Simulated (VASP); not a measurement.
Set up this calculation in VASP 6.6.1, as the native input.

- Task: single point
- Functional: r2SCAN
- Potentials or basis: VASP PAW PBE potentials, release 64 (Cd, Te)
- Cutoff: 520 eV
- k mesh: 8 × 8 × 4
- Occupations: gaussian, width 0.05 eV
- Spin: no spin polarisation
- Dipole correction: no
- Further INCAR settings: ALGO = Normal; EDIFF = 1e-06; NBANDS = 36

Crystal: CdTe.

```
CELL_PARAMETERS angstrom
4.48638 0.00000 0.00000
-2.24319 3.88532 0.00000
0.00000 0.00000 10.37669
ATOMIC_POSITIONS crystal
Cd 0.00000 0.49455 0.66667
Cd 0.50545 0.50545 0.00000
Cd 0.49455 0.00000 0.33333
Te 0.00000 0.49717 0.16667
Te 0.50283 0.50283 0.50000
Te 0.49717 0.00000 0.83333
```

This cell differs from its parent crystal: volume scaled by 0.960.

These files were run (other wordings do the same):

POSCAR

```
CdTe
1.0
    4.4863798649      0.0000000000      0.0000000000
   -2.2431899324      3.8853189340      0.0000000000
    0.0000000000      0.0000000000     10.3766942749
Cd Te
3 3
Direct
    0.0000000000      0.4945464073      0.6666666667
    0.5054535927      0.5054535927      0.0000000000
    0.4945464073      0.0000000000      0.3333333333
    0.0000000000      0.4971690926      0.1666666667
    0.5028309074      0.5028309074      0.5000000000
    0.4971690926      0.0000000000      0.8333333333
```

INCAR.step1

```
SYSTEM = CdTe
  PREC = Accurate
  ENCUT = 520
  ISMEAR = 0
  SIGMA = 0.05
  LREAL = .False.
  LASPH = .True.
  NELM = 100
  NBANDS = 36
  GGA = PE
  ALGO = Normal
  EDIFF = 1E-4
  LWAVE = .True.
  LCHARG = .False.
```

INCAR.step2

```
SYSTEM = CdTe
  PREC = Accurate
  ENCUT = 520
  EDIFF = 1E-6
  ISMEAR = 0
  SIGMA = 0.05
  LREAL = .False.
  LASPH = .True.
  NELM = 100
  ALGO = Normal
  ISIF = 2
  LWAVE = .False.
  LCHARG = .True.
  METAGGA = R2SCAN
  LMIXTAU = .True.
  LELF = .True.
  LVHAR = .True.
  NBANDS = 36
  ISTART = 1
```

KPOINTS

```
regular mesh
0
Gamma
  8 8 4
  0 0 0
```

Potentials or basis: VASP PAW PBE potentials, release 64 (Cd, Te).

Run with:

```bash
$ cat potpaw_PBE.64/Cd/POTCAR potpaw_PBE.64/Te/POTCAR > POTCAR
$ cp INCAR.step1 INCAR
$ mpirun -np 1 vasp_std > vasp.out
$ cp INCAR.step2 INCAR
$ mpirun -np 1 vasp_std > vasp.out
```

It gave:

The pressure is 2.2 GPa. The band gap on the k mesh is 0.72 eV, indirect (least direct gap 0.92 eV).

Caveat: the PAW data sets were made with another functional, which shifts forces and pressure a little; spin-orbit coupling is left out, which moves the levels of the heavy elements.

It took 8.1 min on 1 thread of Intel(R) Xeon(R) Platinum 8488C (Sapphire Rapids), on a shared host, peak memory 0.47 GiB.
